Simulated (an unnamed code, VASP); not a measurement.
## Two plane-wave programs on Sn2Sb3Te

```
Sn Sb Te
1.0
    -2.20756    2.20756    9.43436
     2.20756   -2.20756    9.43436
     2.20756    2.20756   -9.43436
Sn Sb Te
2 3 1
Direct
  0.32950 0.32950 0.00000
  0.67050 0.67050 0.00000
  0.16261 0.16261 0.00000
  0.83739 0.83739 0.00000
  0.00000 0.00000 0.00000
  0.50000 0.50000 0.00000
```

Alike in both runs: functional PBE; k mesh 5 × 5 × 5; occupations gaussian, width 0.2 eV; no spin polarisation.

The unnamed code relaxed the structure, and its values are those at the end. VASP's run is a single point on that final structure, the one shown.

|  | VASP | unnamed code |
| --- | --- | --- |
| version | VASP 6.6.1 | unnamed code |
| potentials or method | VASP PAW PBE potentials, release 64 (Sn_d, Sb, Te) | scalar-relativistic, plane waves, PAW |
| plane-wave cutoff (eV) | 520 | 420 |
| valence electrons in the cell | 49 | 89 |

VASP gave:

| Item | Value |
| --- | --- |
| gap on the k mesh at the Fermi level (eV) | none |
| pressure (GPa) | -0.3 |
| rms of the force components (eV/Å) | 0.011 |

Task: Estimate the unnamed code's values.

Result: gap on the k mesh at the Fermi level (eV): none; pressure (GPa): -0.2; rms of the force components (eV/Å): 0.011.

A gap of «none» marks a metal or a gap that the smearing closes. VASP's potentials hold 49 valence electrons a cell and the unnamed code's 89, so a difference there can come from the potentials and not from the codes.

The k mesh is coarse, so the values compare programs but aren't converged. Neither program's run includes spin-orbit coupling.

Run times:

- unnamed code: 46 s of wall time on 1 thread of an Intel Xeon Platinum 8259CL (Skylake/Cascade Lake), started by `dft run input.yaml --threads 1 --pin off --max-ram 2560MiB --backend cpu --events-out ev --progress --plain --runs-dir out`.

Each run was timed once on a host shared with other jobs, which can slow it. The unnamed code's time covers its whole relaxation, of 4 steps. The unnamed code was a development build.
